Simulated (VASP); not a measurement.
A run of VASP 6.6.1 is set up as follows.

File INCAR:

```
  ALGO = Normal
  EDIFF = 1E-6
  ENCUT = 750
  GGA = PE
  GGA_COMPAT = False
  ISIF = 2
  ISMEAR = 0
  LASPH = True
  LCHARG = False
  LREAL = False
  LWAVE = False
  NBANDS = 12
  NELM = 120
  PREC = Accurate
  SIGMA = 0.02
```

Contents of KPOINTS:

```
k-points
0
Gamma
  8 8 8
```

Contents of POSCAR:

```
LiCl
1.0
    0.0000000000      2.5753068883      2.5753068883
    2.5753068883      0.0000000000      2.5753068883
    2.5753068883      2.5753068883      0.0000000000
Li Cl
1 1
Direct
    0.0000000000      0.0000000000      0.0000000000
    0.5000000000      0.5000000000      0.5000000000
```

Potentials or basis: VASP PAW PBE potentials, release 64 (Li_sv, Cl).

Command:

```sh
$ cat potpaw_PBE.64/Li_sv/POTCAR potpaw_PBE.64/Cl/POTCAR > POTCAR
$ mpirun -np 1 vasp_std > vasp.out
```

Question: Predict the band gap on the k mesh.

Answer: 6.26 eV.

Question: Predict the pressure.

Answer: -0.1 GPa.

A k mesh can miss the band edges.

The PBE single point behind this (2 atoms in its input) took 11 s (wall time) on one MPI rank of Intel Xeon (Emerald Rapids). The host was shared with other jobs, which can slow a run.
